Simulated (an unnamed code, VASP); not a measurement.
Two plane-wave programs on LuAuC6

```
CELL_PARAMETERS angstrom
4.38987 0.00000 0.00000
0.00000 4.38987 0.00000
0.00000 0.00000 4.38987
ATOMIC_POSITIONS crystal
Lu 0.00000 0.00000 0.00000
C 0.50000 0.00000 0.00000
C 0.00000 0.50000 0.00000
C 0.00000 0.00000 0.50000
C 0.00000 0.50000 0.50000
C 0.50000 0.00000 0.50000
C 0.50000 0.50000 0.00000
Au 0.50000 0.50000 0.50000
```

Alike in both runs: task relaxation of cell and atoms; functional PBE; k mesh 8 × 8 × 8; occupations gaussian, width 0.1 eV; no spin polarisation.

|  | VASP | unnamed code |
| --- | --- | --- |
| version | VASP 6.6.1 | unnamed code |
| potentials or method | VASP PAW PBE potentials, release 64 (Lu, C, Au) | scalar-relativistic, plane waves, PAW |
| plane-wave cutoff (eV) | 600 | 420 |
| valence electrons in the cell | 60 | 68 |

|  | VASP | unnamed code | unnamed code less VASP |
| --- | --- | --- | --- |
| gap on the k mesh at the Fermi level, each at its own relaxed structure (eV) | none | none | - |
| relaxed volume (Å³/atom) | 10.57 | 10.55 | -0.023 |
| relaxed length of the cell vector where the two differ most in proportion (Å) | 4.390 | 4.387 | -0.0032 |

A gap of «none» marks a metal or a gap that the smearing closes. VASP's potentials hold 60 valence electrons a cell and the unnamed code's 68, so a difference there can come from the potentials and not from the codes.

Neither program's run includes spin-orbit coupling. Noted on VASP's run: the relaxation stopped at its first step, so nothing moved.

Time and hardware:

- unnamed code: 32 s of wall time on 1 thread of an Arm Neoverse V1, started by `dft run input.yaml --threads 1 --pin off --max-ram 2048MiB --backend cpu --events-out ev --progress --plain --runs-dir out`.

Each run was timed once on a host shared with other jobs, which can slow it. The unnamed code's time covers its whole relaxation, of 3 steps. The unnamed code was a development build. These times show the scale of the cost.
